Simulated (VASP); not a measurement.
# CoO (F-43m) in VASP: single point with PBEsol

Aim: the single point of CoO with PBEsol.

Program: VASP 6.6.1. These are calculated values, not measurements. Logs are shortened: lines on timing, memory, paths and dates and some standing lists are left out, and cuts for length are marked.

**1. The cell of the first run**

It takes space group F-43m (No. 216, cubic). The conventional cell has a = 4.349 Å, b = 4.349 Å, c = 4.349 Å, α = 90.00°, β = 90.00°, γ = 90.00°. Co (site symmetry -43m) has 4 O at 1.88 Å within 2.5 Å. O (site symmetry -43m) has 4 Co at 1.88 Å within 2.5 Å.

**2. Single point, PBEsol, collinear spin, antiferromagnetic start**

Input file INCAR:

```
SYSTEM = CoO
PREC     = Accurate       ! precision mode
ENCUT    = 520            ! plane-wave cutoff, eV
EDIFF    = 1E-6           ! SCF threshold, eV
ISMEAR   = 0              ! smearing method
SIGMA    = 0.1            ! smearing width, eV
LREAL    = .False.        ! projectors in reciprocal space
LASPH    = .True.         ! aspherical terms in the spheres
NELM     = 150            ! most SCF steps
ALGO     = Normal         ! electronic algorithm
ISIF     = 2              ! what is computed and relaxed
LWAVE    = .False.        ! write WAVECAR
LCHARG   = .False.        ! write CHGCAR
ISPIN    = 2              ! spin polarisation
MAGMOM   = 3 -3 0 0       ! initial moments
LORBIT   = 11             ! projections on sites
LMAXMIX  = 4              ! l up to which the mixer works
GGA      = PS             ! functional
NBANDS   = 27             ! bands
```

Input file KPOINTS:

```
regular mesh
0
Gamma
  16 16 8
  0 0 0
```

Input file POSCAR:

```
CoO
1.0
    0.0000000000      2.1744804960      2.1744804960
    4.3489609920      2.1744804960      2.1744804960
    4.3489609920      4.3489609920      0.0000000000
Co O
2 2
Direct
    0.0000000000      1.0000000000      1.0000000000
    0.0000000000      1.0000000000      0.5000000000
    0.2500000000      0.2500000000      0.0000000000
    0.2500000000      0.2500000000      0.5000000000
```

Potentials or basis: VASP PAW PBE potentials, release 64 (Co, O).

Launch:

```sh
cat potpaw_PBE.64/Co/POTCAR potpaw_PBE.64/O/POTCAR > POTCAR
mpirun -np 1 vasp_std > vasp.out
```

OUTCAR:

```text
SYSTEM = CoO
   PREC = Accurate
   ENCUT = 520
   EDIFF = 1E-6
   ISMEAR = 0
   LREAL = .False.
   LASPH = .True.
   NELM = 150
   ISIF = 2
   ISPIN = 2
   LORBIT = 11
   GGA = PS

 ion  position               nearest neighbor table
   1  0.000  0.000  0.000-   3 1.88   4 1.88   4 1.88   3 1.88   2 3.08   2 3.08   2 3.08   2 3.08
                             2 3.08   2 3.08   2 3.08   2 3.08
   2  0.000  0.000  0.500-   4 1.88   3 1.88   3 1.88   4 1.88   1 3.08   1 3.08   1 3.08   1 3.08
                             1 3.08   1 3.08   1 3.08   1 3.08
   3  0.250  0.250  0.000-   1 1.88   2 1.88   1 1.88   2 1.88
   4  0.250  0.250  0.500-   2 1.88   1 1.88   1 1.88   2 1.88

  LATTYP: Found a simple tetragonal cell.
 ALAT       =     3.0751798086
 C/A-ratio  =     1.4142135624

  Lattice vectors:

 A1 = (   0.0000000000,  -2.1744804960,   2.1744804960)
 A2 = (   0.0000000000,  -2.1744804960,  -2.1744804960)
 A3 = (   4.3489609920,   0.0000000000,   0.0000000000)

Analysis of symmetry for initial positions (statically):
=====================================================================
 Subroutine PRICEL returns following result:

  LATTYP: Found a face centered cubic cell.
 ALAT       =     4.3489609920
[... 12 lines left out ...]
 Subroutine GETGRP returns: Found  8 space group operations
 (whereof  8 operations were pure point group operations)
 out of a pool of 16 trial point group operations.

The static configuration has the point symmetry D_2d.

Analysis of symmetry for dynamics (positions and initial velocities):
=====================================================================
 Subroutine PRICEL returns following result:

  LATTYP: Found a face centered cubic cell.
 ALAT       =     4.3489609920
[... 12 lines left out ...]
 Subroutine GETGRP returns: Found  8 space group operations
 (whereof  8 operations were pure point group operations)
 out of a pool of 16 trial point group operations.

The dynamic configuration has the point symmetry D_2d.

Analysis of structural, dynamic, and magnetic symmetry:
=====================================================================
 Subroutine PRICEL returns following result:

  LATTYP: Found a face centered cubic cell.
 ALAT       =     4.3489609920
[... 12 lines left out ...]
 Subroutine GETGRP returns: Found  8 space group operations
 (whereof  8 operations were pure point group operations)
 out of a pool of 16 trial point group operations.

The overall configuration has the point symmetry D_2d.

 Subroutine INISYM returns: Found  8 space group operations
 (whereof  8 operations are pure point group operations),
 and found     2 'primitive' translations

----------------------------------------------------------------------------------------

                                     Primitive cell

  volume of cell :      20.5635

  direct lattice vectors                    reciprocal lattice vectors
    -2.174480496  2.174480496 -0.000000000    -0.229939979  0.229939979 -0.229939979
    -2.174480496  0.000000000  2.174480496    -0.229939979 -0.229939979  0.229939979
     0.000000000  2.174480496  2.174480496     0.229939979  0.229939979  0.229939979

  length of vectors
     3.075179809  3.075179809  3.075179809     0.398267727  0.398267727  0.398267727

  position of ions in fractional coordinates (direct lattice)
     0.000000000  0.000000000  0.000000000
     0.750000000  0.750000000  0.750000000

  ion indices of the primitive-cell ions
   primitive index   ion index
                 1           1
                 2           3

----------------------------------------------------------------------------------------

 KPOINTS: regular mesh

Automatic generation of k-mesh.
 Grid dimensions read from file:
 generate k-points for:   16   16    8

 Generating k-lattice:

  Cartesian coordinates                     Fractional coordinates (reciprocal lattice)
    -0.014371249  0.014371249  0.014371249     0.062500000  0.000000000  0.000000000
     0.014371249 -0.014371249  0.014371249     0.000000000  0.062500000  0.000000000
     0.000000000  0.028742497 -0.028742497     0.000000000  0.000000000  0.125000000

  Length of vectors
     0.024891733  0.024891733  0.040648030

  Shift w.r.t. Gamma in fractional coordinates (k-lattice)
     0.000000000  0.000000000  0.000000000

 Subroutine IBZKPT returns following result:
 ===========================================

 Found    205 irreducible k-points:

 Following reciprocal coordinates:
            Coordinates               Weight
  0.000000  0.000000  0.000000      1.000000
  0.062500  0.000000  0.000000      8.000000
  0.125000  0.000000  0.000000      8.000000
  0.187500  0.000000  0.000000      8.000000
  0.250000  0.000000  0.000000      8.000000
  0.312500  0.000000  0.000000      8.000000
[... 16 lines left out ...]
 -0.125000  0.062500  0.000000     16.000000
 -0.062500  0.062500  0.000000      8.000000
 [... further k-points ...]
   k-points           NKPTS =    205   k-points in BZ     NKDIM =    205   number of bands    NBANDS=     27
   number of dos      NEDOS =    301   number of ions     NIONS =      4
   total plane-waves  NPLWV =  46080
   dimension x,y,z NGX =    24 NGY =   40 NGZ =   48
   dimension x,y,z NGXF=    48 NGYF=   80 NGZF=   96
   ions per type =               2   2
   NGX,Y,Z   is equivalent  to a cutoff of  12.97, 12.48, 12.97 a.u.
   NGXF,Y,Z  is equivalent  to a cutoff of  25.95, 24.97, 25.95 a.u.
 SYSTEM =  CoO
   PREC   = accura    normal or accurate (medium, high low for compatibility)
   ISTART =      0    job   : 0-new  1-cont  2-samecut
   ICHARG =      2    charge: 1-file 2-atom 10-const
   ISPIN  =      2    spin polarized calculation?
   LNONCOLLINEAR =      F non collinear calculations
   LSORBIT =      F    spin-orbit coupling
   LASPH  =      T    aspherical Exc in radial PAW
   ENCUT  =  520.0 eV  38.22 Ry    6.18 a.u.   5.72  9.90 11.44*2*pi/ulx,y,z
   NELM   =    150;   NELMIN=  2; NELMDL= -5     # of ELM steps
   EDIFF  = 0.1E-05   stopping-criterion for ELM
   LREAL  =      F    real-space projection
   EDIFFG = 0.1E-04   stopping-criterion for IOM
   NSW    =      0    number of steps for IOM
   IBRION =     -1    ionic relax: 0-MD 1-quasi-New 2-CG
   NFREE  =      0    steps in history (QN), initial steepest desc. (CG)
   ISIF   =      2    stress and relaxation
   ISYM   =      2    0-nonsym 1-usesym 2-fastsym
   POTIM  = 0.5000    time-step for ionic-motion
   TEBEG  =    0.0;   TEEND  =   0.0 temperature during run
   PSTRESS=    0.0 pullay stress
   NELECT =      30.0000    total number of electrons
   NUPDOWN=      -1.0000    fix difference up-down
   EMIN   =  10.00;   EMAX   =-10.00  energy-range for DOS
   EFERMI =   0.00;   METHOD = LEGACY
   ISMEAR =     0;   SIGMA  =   0.10  broadening in eV -4-tet -1-fermi 0-gaus
   EFERMI_NEDOS =   21; number of points for ismear=-14 and -15
   IALGO  =     38    algorithm
   IMIX   =      4    mixing-type and parameters
     AMIX     =   0.40;   BMIX     =  1.00
     AMIX_MAG =   1.60;   BMIX_MAG =  1.00
  volume/ion in A,a.u.               =      10.28        69.38
  Fermi-wavevector in a.u.,A,eV,Ry     =   1.473691  2.784872 29.548655  2.171765
  Thomas-Fermi vector in A             =   2.588553
   LORBIT       =     11    0 simple, 1 ext, 2 COOP (PROOUT), +10 PAW based schemes
   GGA     = PS    functional components
   LHFCALC =     F    Hartree Fock is set to
   AEXX    =    0.0000 exact exchange contribution
   IVDW    =     0    specifies the selected vdW correction
   LEPSILON=     F    determine dielectric tensor
   LRPA    =     F    only Hartree local field effects (RPA)
 spin polarized calculation
 Gauss-broadening in eV      SIGMA  =   0.10
  energy-cutoff  :      520.00
  volume of cell :       41.13
 maximum number of plane-waves:      1136
   NGX = 11   NGY = 19   NGZ = 23

 number of electron      29.9999994 magnetization       0.0000000

 number of electron      29.9999994 magnetization      -0.0000000

 Free energy of the ion-electron system (eV)
  ---------------------------------------------------
  ext. energy  EPLUGINS =         0.00000000
  ---------------------------------------------------
  free energy    TOTEN  =       -28.64760404 eV

  energy without entropy =      -28.63181881  energy(sigma->0) =      -28.63971143

 E-fermi :   7.4822     XC(G=0): -12.0731

 val. band max:        7.4663827374   @ k =   0.3125   0.3125   0.2500
 cond. band min:       7.4830278659   @ k =   0.3750  -0.2500   0.2500
 fundamental gap:      0.0166451286
 Fermi energy:         7.4821957811

 spin component 1

 k-point     1 :       0.0000    0.0000    0.0000
  band No.  band energies     occupation
      1     -13.4833      1.00000
      2     -12.4408      1.00000
      3      -0.6125      1.00000
      4       0.7446      1.00000
      5       0.7588      1.00000
      6       0.7589      1.00000
[... 709 lines left out ...]
     26      22.5749      0.00000
     27      23.0813      0.00000

 [... further k-points ...]

 spin component 2

 k-point     1 :       0.0000    0.0000    0.0000
  band No.  band energies     occupation
      1     -13.4833      1.00000
      2     -12.4408      1.00000
      3      -0.6125      1.00000
      4       0.7446      1.00000
      5       0.7588      1.00000
      6       0.7589      1.00000
[... 709 lines left out ...]
     26      22.5749      0.00000
     27      23.0813      0.00000

 [... further k-points ...]

------------------------ aborting loop because EDIFF is reached ----------------------------------------

  FORCE on cell =-STRESS in cart. coord.  units (eV):
  Direction    XX          YY          ZZ          XY          YZ          ZX
  --------------------------------------------------------------------------------------
  -------------------------------------------------------------------------------------
  Total        0.6807772      1.3657452      1.3657452      0.0000000     -0.0000000     -0.0000000
  in kB       26.5209461     53.2051546     53.2051546      0.0000000     -0.0000000     -0.0000000
  external PRESSURE =      44.3104184 kB  Pullay stress =       0.0000000 kB

 VOLUME and BASIS-vectors are now :
 -----------------------------------------------------------------------------
  energy-cutoff  :      520.00
  volume of cell :       41.13
      direct lattice vectors                 reciprocal lattice vectors
     0.000000000  2.174480496  2.174480496    -0.229939979  0.229939979  0.229939979
     4.348960992  2.174480496  2.174480496     0.229939979 -0.229939979  0.229939979
     4.348960992  4.348960992  0.000000000     0.000000000  0.229939979 -0.229939979

 POSITION                                       TOTAL-FORCE (eV/Angst)
 -----------------------------------------------------------------------------------
      0.00000      0.00000      0.00000         0.000000      0.000000      0.000000
      2.17448      2.17448      0.00000         0.000000      0.000000     -0.000000
      1.08724      1.08724      1.08724        -0.000000     -0.000000     -0.000000
      3.26172      3.26172      1.08724        -0.000000     -0.000000      0.000000
 -----------------------------------------------------------------------------------
    total drift:                               -0.000001      0.000010      0.000011

  FREE ENERGIE OF THE ION-ELECTRON SYSTEM (eV)
  ---------------------------------------------------
  free  energy   TOTEN  =       -28.6476040412 eV

  energy  without entropy=      -28.6318188089  energy(sigma->0) =      -28.63971143

 total charge

# of ion       s       p       d       tot
------------------------------------------
    1        0.388   0.544   7.321   8.253
    2        0.388   0.544   7.321   8.253
    3        1.551   3.452   0.000   5.003
    4        1.551   3.452   0.000   5.003
--------------------------------------------------
tot          3.877   7.993  14.643  26.513

 magnetization (x)

# of ion       s       p       d       tot
------------------------------------------
    1        0.005   0.045   1.853   1.904
    2       -0.005  -0.045  -1.853  -1.904
    3        0.000   0.000   0.000   0.000
    4        0.000   0.000   0.000   0.000
--------------------------------------------------
tot          0.000   0.000   0.000   0.000
```

Wall time 19 min (1 thread of Intel Xeon 8259CL, shared host); peak memory 0.48 GiB.

What came out:

```yaml
Free_energy: -28.6476 eV
Pressure: 4.4 GPa
Band_gap_on_the_k_mesh: zero (filled and empty bands overlap)
Net_moment: 0.00 μB per cell
Site_moments: Co +1.90, -1.90; O +0.00 μB
Valence_electrons_inside_the_program's_atomic_spheres: Co 8.25; O 5.00
```

Stress tensor (GPa, compression positive):
```
2.65 0.00 0.00
0.00 5.32 0.00
0.00 0.00 5.32
```

Caveat: the cell stands under pressure; the PAW data sets were made with another functional, which shifts forces and pressure a little; semilocal functionals often make such compounds metallic where correlation or magnetic order opens a gap, which also shifts bond lengths. With open d or f shells a metallic result of PBEsol can be an artefact of self-interaction; +U or a hybrid may open a gap.
